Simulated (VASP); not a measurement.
A run of VASP 6.6.1:

The input INCAR:

```
SYSTEM = ScIn3
  PREC = Accurate
  ENCUT = 520
  EDIFF = 1E-7
  ISMEAR = -1
  SIGMA = 0.08
  LREAL = .FALSE.
  LASPH = .TRUE.
  NELM = 80
  ALGO = Normal
  ISIF = 2
  LWAVE = .FALSE.
  LCHARG = .FALSE.
  GGA = PS
  NBANDS = 33
```

KPOINTS

```
regular mesh
0
G
  8 8 8
  0 0 0
```

Contents of POSCAR:

```
ScIn3
1.0
    4.4600000000      0.0446000000      0.0446000000
    0.0446000000      4.4600000000      0.0446000000
    0.0446000000      0.0446000000      4.4600000000
Sc In
1 3
Direct
    0.0000000000      0.0000000000      0.0000000000
    0.0000000000      0.5000000000      0.5000000000
    0.5000000000      0.0000000000      0.5000000000
    0.5000000000      0.5000000000      0.0000000000
```

Potentials or basis: VASP PAW PBE potentials, release 64 (Sc_sv, In_d).

The run is started by

```bash
$ cat potpaw_PBE.64/Sc_sv/POTCAR potpaw_PBE.64/In_d/POTCAR > POTCAR
$ mpirun -np 1 vasp_std > vasp.out
```

Hardware: 1 thread of Intel Xeon 8259CL, with other jobs on the host.

Question: How long does it take, and how much memory?

Answer: Run time: 6.2 min on 1 thread of Intel Xeon 8259CL, on a shared host, peak memory 0.31 GiB. Counts: scf iterations 16, k points 65.
